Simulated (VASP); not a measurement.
Input of a VASP 6.6.1 run:

The input INCAR:

```
SYSTEM = B18HN17
  PREC = Accurate
  ENCUT = 520
  EDIFF = 1E-6
  ISMEAR = -1
  SIGMA = 0.01
  LREAL = Auto
  LASPH = .True.
  NELM = 120
  ALGO = Normal
  ISIF = 2
  LWAVE = .False.
  LCHARG = .False.
  GGA = PE
  NBANDS = 94
  NELECT = 138.0
  GGA_COMPAT = .False.
```

The input KPOINTS:

```
Automatic mesh
0
Gamma
  1 1 1
  0 0 0
```

Contents of POSCAR:

```
B18HN17
1.0
    7.4650312844      0.0000000000      0.0000000000
   -3.7325156422      6.4649067324      0.0000000000
    0.0000000000      0.0000000000      6.4954828762
B N H
18 17 1
Direct
    0.1094660246      0.2197803892      0.2488080991
    0.2211202671      0.1112546185      0.7490523795
    0.1142981518      0.5560898697      0.2499177814
    0.2211650284      0.4448255815      0.7486823678
    0.1126882275      0.8876126496      0.2497112573
    0.2215711427      0.7782415524      0.7486182333
    0.4322257085      0.1956753536      0.2477186442
    0.5551141216      0.1113051314      0.7490311620
    0.4368692096      0.5622035344      0.2495182748
    0.5548726361      0.4449305447      0.7487023703
    0.4436922901      0.8856802800      0.2493539802
    0.5549770054      0.7786499973      0.7488228226
    0.7803174767      0.2189061134      0.2497244219
    0.8881629980      0.1116568316      0.7486703640
    0.8072782512      0.5687637075      0.2519237368
    0.8885117411      0.4446951838      0.7481477767
    0.7795381892      0.8898684821      0.2505845574
    0.8885779410      0.7787100480      0.7481036198
    0.1108192850      0.2223185336      0.7488467254
    0.2225488847      0.1111885376      0.2482055018
    0.1107981612      0.5556610062      0.7482339697
    0.2233837070      0.4419920296      0.2489909812
    0.1108305615      0.8889876515      0.7485328508
    0.2227760290      0.7770010548      0.2496827557
    0.4441345663      0.2222865222      0.7497003048
    0.5588306550      0.1123520826      0.2487527441
    0.4441561486      0.5556676473      0.7489939266
    0.4441499335      0.8890094520      0.7490818482
    0.5574369337      0.7758036185      0.2501956301
    0.7774848287      0.2223326406      0.7486316798
    0.8894763266      0.1098040075      0.2497992321
    0.7775336188      0.5556928923      0.7473922210
    0.8876486301      0.4404623291      0.2506463460
    0.7774932004      0.8889924713      0.7485608831
    0.8887064477      0.7773657155      0.2512695719
    0.5486602018      0.4471073351      0.2498076173
```

Potentials or basis: VASP PAW PBE potentials, release 64 (B, N, H).

Command:

```sh
$ cat potpaw_PBE.64/B/POTCAR potpaw_PBE.64/N/POTCAR potpaw_PBE.64/H/POTCAR > POTCAR
$ mpirun -np 1 vasp_gam > vasp.out
```

(1) What does it give for the largest force?

Answers

(1) 0.826 eV/Å.

Caveat: the k points lie up to 0.97 Å⁻¹ apart, too coarse for converged energies, forces and pressures; the cell carries a net charge on a neutralising background, which shifts energy and pressure.

Run time: the PBE single point behind this (36 atoms in its input) took 60 s of wall time on one MPI rank of Intel Xeon (Emerald Rapids). The host was shared with other jobs, which can slow a run.
